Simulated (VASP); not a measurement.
Here is a VASP 6.6.1 calculation.

INCAR

```
SYSTEM = La
ALGO = Normal ; EDIFF = 1E-8
ENCUT = 400 ; GGA = PE
GGA_COMPAT = .False. ; ISIF = 2
ISMEAR = -1 ; LASPH = .True.
LCHARG = .False. ; LEFG = .True.
LMAXMIX = 6 ; LREAL = .False.
LWAVE = .False. ; NBANDS = 18
NELM = 200 ; PREC = Accurate
SIGMA = 0.05
```

Contents of KPOINTS:

```
k-points
0
Gamma
  11 11 6
  0 0 0
```

The input POSCAR:

```
La
1.0
    3.7313915038      0.0000000000      0.0000000000
   -1.8656957518      3.2314798337      0.0000000000
    0.0000000000      0.0000000000      6.1307000000
La
2
Direct
    0.3333333333      0.6666666667      0.2500000000
    0.6666666667      0.3333333333      0.7500000000
```

Potentials or basis: VASP PAW PBE potentials, release 64 (La).

The run is started by

```sh
$ cat potpaw_PBE.64/La/POTCAR > POTCAR
$ mpirun -np 1 vasp_std > vasp.out
```

**Question.** Estimate the pressure.

**Answer.** 0.5 GPa.

**Question.** Estimate the band gap on the k mesh.

**Answer.** Zero (bands 11 and 12 overlap by 1.46 eV).

Stress tensor (GPa, compression positive):
```
0.65 0.00 0.00
0.00 0.65 0.00
0.00 0.00 0.10
```

Caveat: spin-orbit coupling is left out, which moves the levels of the heavy elements.

The VASP run behind this (2 atoms in its input) took 1.7 min on one MPI rank of AMD EPYC 7R13 (Zen 3). The host was shared with other jobs, which can slow a run.
